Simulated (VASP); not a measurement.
# SiRu (Pm-3m) in VASP: single point with r2SCAN+D3(BJ)+U

Aim: the single point of SiRu with r2SCAN+D3(BJ)+U.

Program: VASP 6.6.1. These are calculated values, not measurements. Logs are shortened: lines on timing, memory, paths and dates and some standing lists are left out, and cuts for length are marked.

**1. The cell of the first run**

It takes space group Pm-3m (No. 221, cubic). The conventional cell has a = 2.916 Å, b = 2.916 Å, c = 2.916 Å, α = 90.00°, β = 90.00°, γ = 90.00°. Ru (site symmetry m-3m) has 8 Si at 2.53 Å and 6 Ru at 2.92 Å within 3.3 Å. Si (site symmetry m-3m) has 8 Ru at 2.53 Å and 6 Si at 2.92 Å within 3.3 Å.

**2. Single point, r2SCAN+D3(BJ)+U**

POSCAR reads:

```
SiRu
1.0
    2.9161240700      0.0000000000      0.0000000000
    0.0000000000      2.9161240700      0.0000000000
    0.0000000000      0.0000000000      2.9161240700
Ru Si
1 1
Direct
    0.0000000000      0.0000000000      0.0000000000
    0.5000000000      0.5000000000      0.5000000000
```

INCAR.step1 reads:

```
SYSTEM = SiRu
PREC = Accurate ; ENCUT = 620
ISMEAR = -5 ; SIGMA = 0.1
LREAL = .FALSE. ; LASPH = .TRUE.
NELM = 200 ; LMAXMIX = 4
LDAU = .TRUE. ; LDAUTYPE = 2
LDAUL = 2 -1 ; LDAUU = 4 0
LDAUJ = 0 0 ; NBANDS = 17
GGA = PE ; ALGO = Normal
EDIFF = 1E-5 ; LWAVE = .TRUE.
LCHARG = .FALSE. ; GGA_COMPAT = .FALSE.
```

INCAR.step2 reads:

```
SYSTEM = SiRu
PREC = Accurate ; ENCUT = 620
EDIFF = 1E-6 ; ISMEAR = -5
SIGMA = 0.1 ; LREAL = .FALSE.
LASPH = .TRUE. ; NELM = 200
ALGO = Normal ; ISIF = 2
LWAVE = .FALSE. ; LCHARG = .FALSE.
LMAXMIX = 4 ; LDAU = .TRUE.
LDAUTYPE = 2 ; LDAUL = 2 -1
LDAUU = 4 0 ; LDAUJ = 0 0
LDAUPRINT = 1 ; METAGGA = R2SCAN
LMIXTAU = .TRUE. ; IVDW = 12
VDW_S6 = 1.0 ; VDW_S8 = 0.78981345
VDW_A1 = 0.49484001 ; VDW_A2 = 5.73083694
NBANDS = 17 ; ISTART = 1
GGA_COMPAT = .FALSE.
```

KPOINTS reads:

```
regular mesh
0
G
  9 9 9
  0 0 0
```

Potentials or basis: VASP PAW PBE potentials, release 64 (Ru_sv, Si).

The run is started by

```sh
$ cat potpaw_PBE.64/Ru_sv/POTCAR potpaw_PBE.64/Si/POTCAR > POTCAR
$ cp INCAR.step1 INCAR
$ mpirun -np 1 vasp_std > vasp.out
$ cp INCAR.step2 INCAR
$ mpirun -np 1 vasp_std > vasp.out
```

OUTCAR:

```text
SYSTEM = SiRu
   PREC = Accurate
   ENCUT = 620
   EDIFF = 1E-6
   ISMEAR = -5
   LREAL = .FALSE.
   LASPH = .TRUE.
   NELM = 200
   ISIF = 2
   METAGGA = R2SCAN
   IVDW = 12
   ISTART = 1
 IVDW          = 12

 ion  position               nearest neighbor table
   1  0.000  0.000  0.000-   2 2.53   2 2.53   2 2.53   2 2.53   2 2.53   2 2.53   2 2.53   2 2.53

   2  0.500  0.500  0.500-   1 2.53   1 2.53   1 2.53   1 2.53   1 2.53   1 2.53   1 2.53   1 2.53

  LATTYP: Found a simple cubic cell.
 ALAT       =     2.9161240700

  Lattice vectors:

 A1 = (   2.9161240700,   0.0000000000,   0.0000000000)
 A2 = (   0.0000000000,   2.9161240700,   0.0000000000)
 A3 = (   0.0000000000,   0.0000000000,   2.9161240700)

Analysis of symmetry for initial positions (statically):
=====================================================================
 Subroutine PRICEL returns:
 Original cell was already a primitive cell.

 Routine SETGRP: Setting up the symmetry group for a
 simple cubic supercell.

 Subroutine GETGRP returns: Found 48 space group operations
 (whereof 48 operations were pure point group operations)
 out of a pool of 48 trial point group operations.

The static configuration has the point symmetry O_h .

Analysis of symmetry for dynamics (positions and initial velocities):
=====================================================================
 Subroutine PRICEL returns:
 Original cell was already a primitive cell.

 Routine SETGRP: Setting up the symmetry group for a
 simple cubic supercell.

 Subroutine GETGRP returns: Found 48 space group operations
 (whereof 48 operations were pure point group operations)
 out of a pool of 48 trial point group operations.

The dynamic configuration has the point symmetry O_h .

 Subroutine INISYM returns: Found 48 space group operations
 (whereof 48 operations are pure point group operations),
 and found     1 'primitive' translations

----------------------------------------------------------------------------------------

                                     Primitive cell

  volume of cell :      24.7981

  direct lattice vectors                    reciprocal lattice vectors
     2.916124070  0.000000000  0.000000000     0.342920938  0.000000000  0.000000000
     0.000000000  2.916124070  0.000000000     0.000000000  0.342920938  0.000000000
     0.000000000  0.000000000  2.916124070     0.000000000  0.000000000  0.342920938

  length of vectors
     2.916124070  2.916124070  2.916124070     0.342920938  0.342920938  0.342920938

  position of ions in fractional coordinates (direct lattice)
     0.000000000  0.000000000  0.000000000
     0.500000000  0.500000000  0.500000000

  ion indices of the primitive-cell ions
   primitive index   ion index
                 1           1
                 2           2

----------------------------------------------------------------------------------------

 KPOINTS: regular mesh

Automatic generation of k-mesh.
 Grid dimensions read from file:
 generate k-points for:    9    9    9

 Generating k-lattice:

  Cartesian coordinates                     Fractional coordinates (reciprocal lattice)
     0.038102326  0.000000000  0.000000000     0.111111111  0.000000000  0.000000000
     0.000000000  0.038102326  0.000000000     0.000000000  0.111111111  0.000000000
     0.000000000  0.000000000  0.038102326     0.000000000  0.000000000  0.111111111

  Length of vectors
     0.038102326  0.038102326  0.038102326

  Shift w.r.t. Gamma in fractional coordinates (k-lattice)
     0.000000000  0.000000000  0.000000000

 TETIRR: Found    353 inequivalent tetrahedra from     4374

 Subroutine IBZKPT returns following result:
 ===========================================

 Found     35 irreducible k-points:

 Following reciprocal coordinates:
            Coordinates               Weight
  0.000000  0.000000  0.000000      1.000000
  0.111111  0.000000  0.000000      6.000000
  0.222222  0.000000  0.000000      6.000000
  0.333333  0.000000  0.000000      6.000000
  0.444444  0.000000  0.000000      6.000000
  0.111111  0.111111  0.000000     12.000000
[... 16 lines left out ...]
  0.333333  0.333333  0.111111     24.000000
  0.444444  0.333333  0.111111     48.000000
 [... further k-points ...]
   k-points           NKPTS =     35   k-points in BZ     NKDIM =     35   number of bands    NBANDS=     17
   number of dos      NEDOS =    301   number of ions     NIONS =      2
   total plane-waves  NPLWV =  13824
   dimension x,y,z NGX =    24 NGY =   24 NGZ =   24
   dimension x,y,z NGXF=    48 NGYF=   48 NGZF=   48
   ions per type =               1   1
   NGX,Y,Z   is equivalent  to a cutoff of  13.68, 13.68, 13.68 a.u.
   NGXF,Y,Z  is equivalent  to a cutoff of  27.36, 27.36, 27.36 a.u.
 SYSTEM =  SiRu
   PREC   = accura    normal or accurate (medium, high low for compatibility)
   ISTART =      1    job   : 0-new  1-cont  2-samecut
   ICHARG =      0    charge: 1-file 2-atom 10-const
   ISPIN  =      1    spin polarized calculation?
   LNONCOLLINEAR =      F non collinear calculations
   LSORBIT =      F    spin-orbit coupling
   LASPH  =      T    aspherical Exc in radial PAW
   ENCUT  =  620.0 eV  45.57 Ry    6.75 a.u.   5.92  5.92  5.92*2*pi/ulx,y,z
   NELM   =    200;   NELMIN=  2; NELMDL=  0     # of ELM steps
   EDIFF  = 0.1E-05   stopping-criterion for ELM
   LREAL  =      F    real-space projection
   EDIFFG = 0.1E-04   stopping-criterion for IOM
   NSW    =      0    number of steps for IOM
   IBRION =     -1    ionic relax: 0-MD 1-quasi-New 2-CG
   NFREE  =      0    steps in history (QN), initial steepest desc. (CG)
   ISIF   =      2    stress and relaxation
   ISYM   =      2    0-nonsym 1-usesym 2-fastsym
   POTIM  = 0.5000    time-step for ionic-motion
   TEBEG  =    0.0;   TEEND  =   0.0 temperature during run
   PSTRESS=    0.0 pullay stress
   NELECT =      20.0000    total number of electrons
   NUPDOWN=      -1.0000    fix difference up-down
   EMIN   =  10.00;   EMAX   =-10.00  energy-range for DOS
   EFERMI =   0.00;   METHOD = LEGACY
   ISMEAR =    -5;   SIGMA  =   0.10  broadening in eV -4-tet -1-fermi 0-gaus
   EFERMI_NEDOS =   21; number of points for ismear=-14 and -15
   IALGO  =     38    algorithm
   IMIX   =      4    mixing-type and parameters
     AMIX     =   0.40;   BMIX     =  1.00
     AMIX_MAG =   1.60;   BMIX_MAG =  1.00
  volume/ion in A,a.u.               =      12.40        83.67
  Fermi-wavevector in a.u.,A,eV,Ry     =   1.523862  2.879681 31.594822  2.322154
  Thomas-Fermi vector in A             =   2.632247
   LORBIT       =      0    0 simple, 1 ext, 2 COOP (PROOUT), +10 PAW based schemes
 LDA+U is selected, type is set to LDAUTYPE =  2
   angular momentum for each species LDAUL =     2   -1
   U (eV)           for each species LDAUU =   4.0  0.0
   J (eV)           for each species LDAUJ =   0.0  0.0
   METAGGA = R2SCAN    functional components
   LHFCALC =     F    Hartree Fock is set to
   AEXX    =    0.0000 exact exchange contribution
   IVDW    =    12    specifies the selected vdW correction
   LEPSILON=     F    determine dielectric tensor
   LRPA    =     F    only Hartree local field effects (RPA)
 non-spin polarized calculation
 Fermi weights with tetrahedron method with Bloechl corrections
  energy-cutoff  :      620.00
  volume of cell :       24.80
 maximum number of plane-waves:       895
 NGX is ok and might be reduce to    24
   NGX = 11   NGY = 11   NGZ = 11

atom =   1  type =  1  l = 2

 onsite density matrix

spin component  1

  0.6372 -0.0000  0.0000 -0.0000 -0.0000
 -0.0000  0.6372 -0.0000 -0.0000  0.0000
  0.0000 -0.0000  0.4495  0.0000  0.0000
 -0.0000 -0.0000  0.0000  0.6372 -0.0000
 -0.0000  0.0000  0.0000 -0.0000  0.4495

spin component  2

  0.6372 -0.0000  0.0000 -0.0000 -0.0000
 -0.0000  0.6372 -0.0000 -0.0000  0.0000
  0.0000 -0.0000  0.4495  0.0000  0.0000
 -0.0000 -0.0000  0.0000  0.6372 -0.0000
 -0.0000  0.0000  0.0000 -0.0000  0.4495

 occupancies and eigenvectors

  o =  0.4495  v =  0.0000  0.0000  0.9853 -0.0000 -0.1708  0.0000  0.0000  0.0000  0.0000  0.0000      0.0000  0.0000  0.0000  0.0000  0.0000  0.0000  0.0000  0.0000  0.0000  0.0000
  o =  0.4495  v =  0.0000  0.0000  0.0000  0.0000  0.0000  0.0000  0.0000  0.9853 -0.0000 -0.1708      0.0000  0.0000  0.0000  0.0000  0.0000  0.0000  0.0000  0.0000  0.0000  0.0000
  o =  0.4495  v =  0.0000 -0.0000  0.1708 -0.0000  0.9853  0.0000  0.0000  0.0000  0.0000  0.0000      0.0000  0.0000  0.0000  0.0000  0.0000  0.0000  0.0000  0.0000  0.0000  0.0000
  o =  0.4495  v =  0.0000  0.0000  0.0000  0.0000  0.0000  0.0000 -0.0000  0.1708 -0.0000  0.9853      0.0000  0.0000  0.0000  0.0000  0.0000  0.0000  0.0000  0.0000  0.0000  0.0000
  o =  0.6372  v =  0.0000  0.0000  0.0000  0.0000  0.0000  1.0000  0.0000  0.0000  0.0000  0.0000      0.0000  0.0000  0.0000  0.0000  0.0000  0.0000  0.0000  0.0000  0.0000  0.0000
  o =  0.6372  v =  1.0000  0.0000  0.0000  0.0000  0.0000  0.0000  0.0000  0.0000  0.0000  0.0000      0.0000  0.0000  0.0000  0.0000  0.0000  0.0000  0.0000  0.0000  0.0000  0.0000
  o =  0.6372  v =  0.0000  0.0000  0.0000  0.0000  0.0000  0.0000 -0.7513  0.0000  0.6600 -0.0000      0.0000  0.0000  0.0000  0.0000  0.0000  0.0000  0.0000  0.0000  0.0000  0.0000
  o =  0.6372  v =  0.0000 -0.7513  0.0000  0.6600 -0.0000  0.0000  0.0000  0.0000  0.0000  0.0000      0.0000  0.0000  0.0000  0.0000  0.0000  0.0000  0.0000  0.0000  0.0000  0.0000
  o =  0.6372  v =  0.0000  0.6600 -0.0000  0.7513  0.0000  0.0000  0.0000  0.0000  0.0000  0.0000      0.0000  0.0000  0.0000  0.0000  0.0000  0.0000  0.0000  0.0000  0.0000  0.0000
  o =  0.6372  v =  0.0000  0.0000  0.0000  0.0000  0.0000  0.0000  0.6600 -0.0000  0.7513  0.0000      0.0000  0.0000  0.0000  0.0000  0.0000  0.0000  0.0000  0.0000  0.0000  0.0000

 number of electron      19.9999995 magnetization

 Free energy of the ion-electron system (eV)
  ---------------------------------------------------
  ext. energy  EPLUGINS =         0.00000000
  ---------------------------------------------------
  free energy    TOTEN  =       -30.73270934 eV

  energy without entropy =      -30.73270934  energy(sigma->0) =      -30.73270934

 E-fermi :  14.9936     XC(G=0): -14.4419

 val. band max:       15.2395889509   @ k =   0.4444   0.4444   0.4444
 cond. band min:      15.2022838386   @ k =   0.4444   0.4444   0.3333
 fundamental gap:     -0.0373051123
 Fermi energy:        14.9935956466

 k-point     1 :       0.0000    0.0000    0.0000
  band No.  band energies     occupation
      1     -60.2813      2.00000
      2     -29.4420      2.00000
      3     -29.4420      2.00000
      4     -29.4420      2.00000
      5       0.7215      2.00000
      6       9.5370      2.00000
[... 9 lines left out ...]
     16      27.2682      0.00000
     17      34.4562      0.00000

 k-point     2 :       0.1111    0.0000    0.0000
  band No.  band energies     occupation
      1     -60.2783      2.00000
      2     -29.4790      2.00000
      3     -29.4387      2.00000
      4     -29.4387      2.00000
      5       0.9768      2.00000
      6       9.5170      2.00000
[... 9 lines left out ...]
     16      28.1311      0.00000
     17      32.6899      0.00000

 k-point     3 :       0.2222    0.0000    0.0000
  band No.  band energies     occupation
      1     -60.2707      2.00000
      2     -29.5718      2.00000
      3     -29.4302      2.00000
      4     -29.4302      2.00000
      5       1.7178      2.00000
      6       9.1440      2.00000
[... 392 lines left out ...]
 k-point    23 :       0.3333    0.3333    0.1111
  band No.  band energies     occupation
      1     -60.2405      2.00000
      2     -29.6444      2.00000
      3     -29.6378      2.00000
      4     -29.4339      2.00000
      5       4.2795      2.00000
      6       8.3590      2.00000
[... 9 lines left out ...]
     16      27.4769      0.00000
     17      28.5564      0.00000

 k-point    24 :       0.4444    0.3333    0.1111
  band No.  band energies     occupation
      1     -60.2351      2.00000
      2     -29.7055      2.00000
      3     -29.6322      2.00000
      4     -29.4274      2.00000
      5       4.7192      2.00000
      6       8.1951      2.00000
[... 9 lines left out ...]
     16      27.0767      0.00000
     17      29.3308      0.00000

 [... further k-points ...]

------------------------ aborting loop because EDIFF is reached ----------------------------------------

 Edisp (eV)   -0.55432

 E8    (eV) :    -0.1893

  FORCE on cell =-STRESS in cart. coord.  units (eV):
  Direction    XX          YY          ZZ          XY          YZ          ZX
  --------------------------------------------------------------------------------------
  -------------------------------------------------------------------------------------
  Total      -0.87275    -0.87275    -0.87275    -0.00000     0.00000    -0.00000
  in kB     -56.38769   -56.38769   -56.38769    -0.00000     0.00000    -0.00000
  external pressure =      -56.39 kB  Pullay stress =        0.00 kB

 VOLUME and BASIS-vectors are now :
 -----------------------------------------------------------------------------
  energy-cutoff  :      620.00
  volume of cell :       24.80
      direct lattice vectors                 reciprocal lattice vectors
     2.916124070  0.000000000  0.000000000     0.342920938  0.000000000  0.000000000
     0.000000000  2.916124070  0.000000000     0.000000000  0.342920938  0.000000000
     0.000000000  0.000000000  2.916124070     0.000000000  0.000000000  0.342920938

 POSITION                                       TOTAL-FORCE (eV/Angst)
 -----------------------------------------------------------------------------------
      0.00000      0.00000      0.00000         0.000000      0.000000      0.000000
      1.45806      1.45806      1.45806         0.000000      0.000000      0.000000
 -----------------------------------------------------------------------------------
    total drift:                               -0.000000      0.000000      0.000000

  FREE ENERGIE OF THE ION-ELECTRON SYSTEM (eV)
  ---------------------------------------------------
  free  energy   TOTEN  =       -31.2870304977 eV

  energy  without entropy=      -31.2870304977  energy(sigma->0) =      -31.28703050
```

Run time: 47 s. Hardware: 1 thread of Intel Xeon Platinum 8259CL at 2.50GHz (Skylake/Cascade Lake), shared host; peak memory 0.16 GiB.

Results:

```yaml
Free_energy: -31.2870 eV
Pressure: -5.6 GPa
Band_gap_on_the_k_mesh: zero (bands 10 and 11 overlap by 0.63 eV)
Dispersion_energy_per_atom: -0.277 eV
```

Eigenvalues of the final occupation matrices:
```tsv
site	spin	trace	eigenvalues
site 1 d	1	2.81	0.45 0.45 0.64 0.64 0.64
site 1 d	2	2.81	0.45 0.45 0.64 0.64 0.64
```

Caveat: the cell stands under tension; the PAW data sets were made with another functional, which shifts forces and pressure a little; U without spin polarisation on a metal has little footing; the U is typed as a test and isn't derived for this compound; tetrahedron occupations give inexact forces and stress in metals.
